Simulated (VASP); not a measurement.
Write the native input for VASP 6.6.1 that does the following.

```
Task                   : relaxation of cell and atoms
Functional             : PBE
Potentials or basis    : VASP PAW PBE potentials, release 64 (As)
Cutoff                 : 500 eV
k mesh                 : 16 × 16 × 16
Occupations            : fermi-dirac, width 0.1 eV
Spin                   : no spin polarisation
Dipole correction      : no
Further INCAR settings : ALGO = Normal; EDIFF = 1e-07; IBRION = 2; EDIFFG = -0.005; NSW = 60; ISIF = 3
```

The structure of As lies in POSCAR:

```
As
1.0
    0.0000000000      2.1179117921      2.1179117921
    2.1179117921      0.0000000000      2.1179117921
    2.1179117921      2.1179117921      0.0000000000
As
1
Direct
    0.0000000000      0.0000000000      0.0000000000
```

This isn't the form of As at room conditions, which is rhombohedral.

One way to write it, as run:

INCAR

```
ALGO = Normal ; EDIFF = 1E-7
EDIFFG = -0.005 ; ENCUT = 500
GGA = PE ; GGA_COMPAT = False
IBRION = 2 ; ISIF = 3
ISMEAR = -1 ; LASPH = True
LCHARG = False ; LREAL = False
LWAVE = False ; NELM = 120
NELMIN = 4 ; NSW = 60
PREC = Accurate ; SIGMA = 0.1
```

KPOINTS

```
k-points
0
Gamma
  16 16 16
```

Potentials or basis: VASP PAW PBE potentials, release 64 (As).

Command:

```console
$ cat potpaw_PBE.64/As/POTCAR > POTCAR
$ mpirun -np 1 vasp_std > vasp.out
```

Results of the run:

* Relaxed volume: 19.35 Å³/atom
* Relaxed cell: a = 3.014 Å, b = 3.014 Å, c = 3.014 Å, α = 60.00°, β = 60.00°, γ = 60.00°
* Space group after relaxing (to 0.1 Å): Fm-3m (No. 225)
* Energy gained by relaxing: 1.6 meV/atom
* Ionic steps: 3
* Pressure after relaxing: 0.0 GPa
* Band gap on the k mesh: zero (an odd number of electrons rules out a gap without spin polarisation)

Caveat: an odd number of electrons without spin polarisation forces a metal; a magnetic or distorted state may lie lower.

It took 22 s on 1 thread of Intel Xeon 8481C (shared host), peak memory 0.15 GiB.
